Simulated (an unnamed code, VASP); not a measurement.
**Si3F in VASP and in the unnamed code**

```
CELL_PARAMETERS angstrom
3.84228 0.00000 0.00000
0.00000 3.84228 0.00000
0.00000 0.00000 3.81823
ATOMIC_POSITIONS crystal
Si 0.00000 0.50000 0.50000
Si 0.50000 0.00000 0.50000
Si 0.50000 0.50000 0.00000
F 0.00000 0.00000 0.00000
```

Change from the starting cell: species swapped into the Cu3Pd type (P4/mmm, No. 123).

Alike in both runs: functional PBE; k mesh 4 × 4 × 4; occupations gaussian, width 0.1 eV; no spin polarisation.

The unnamed code relaxed the structure, and its values are those at the end. VASP's run is a single point on that final structure, the one shown.

|  | VASP | unnamed code |
| --- | --- | --- |
| version | VASP 6.6.1 | unnamed code |
| potentials or method | VASP PAW PBE potentials, release 64 (Si, F) | scalar-relativistic, plane waves, PAW |
| plane-wave cutoff (eV) | 520 | 420 |
| valence electrons in the cell | 19 | 19 |

VASP gave:

| Property | Result |
| --- | --- |
| gap on the k mesh at the Fermi level (eV) | none |
| pressure (GPa) | 0.1 |

Which values does the unnamed code return?

gap on the k mesh at the Fermi level (eV): none; pressure (GPa): 0.2.

A gap of «none» marks a metal or a gap that the smearing closes. With one functional, cell and mesh, what is left measures potentials, basis and numerics.

The k mesh is coarse, so the values compare programs but aren't converged.

Run times:

- unnamed code: 4.4 s of wall time on 1 thread of an Arm Neoverse V1, started by `dft run input.yaml --threads 1 --pin off --max-ram 2560MiB --backend cpu --events-out ev --progress --plain --runs-dir out`.

Each run was timed once on a shared host, so it is rough. The unnamed code's time covers its whole relaxation, of 4 steps. The unnamed code was a development build. These times show the scale of the cost.
